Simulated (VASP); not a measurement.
Runs of VASP 6.6.1 on BaTe. The structure is that of space group Fm-3m (No. 225), or close to it. The cells are those of the table. 

| cell | gap on the mesh (eV) | pressure (GPa) |
| --- | --- | --- |
| a = 4.855 Å, angles 60.0°, 2 atoms | 1.29 | 1.6 |
| a = 4.838 Å, angles 60.0°, 2 atoms | 1.26 | 2.0 |
| a = 4.876 Å, angles 60.0°, 2 atoms | 1.32 | (b) |
| a = 4.842 Å, angles 60.0°, 2 atoms | (a) | (c) |
| a = 4.909, b = 4.958, c = 4.958 Å, angles 59.3, 60.3, 60.3°, 2 atoms | 1.40 | -0.2 |
| a = 4.941 Å, angles 60.0°, 2 atoms | 1.42 | -0.3 |
| a = 4.909 Å, angles 60.0°, 2 atoms | 1.37 | 0.4 |

Alike in all rows: task single point; level PBEsol; potentials or basis VASP PAW PBE potentials, release 64 (Ba_sv, Te); no spin polarisation; k mesh 8 × 8 × 8; cutoff (eV) 520; smearing gaussian 0.05 eV.

Question: Estimate the missing entries.

Answer: (a) 1.27; (b) 1.1; (c) 1.9.

Caveats: the PAW data sets were made with another functional, which shifts forces and pressure a little; spin-orbit coupling is left out, which moves the levels of the heavy elements.

A k mesh can miss the band edges, and the runs leave out spin-orbit coupling on Ba, Te.

Run times: 7 timed runs behind this (PBEsol single point; inputs of 2 atoms) took 54 s to 1.7 min of wall time each (median 69 s), on one MPI rank of virtual AMD Turin. Launch command: `mpirun -np 1 vasp_std > vasp.out`. The hosts were shared with other jobs.
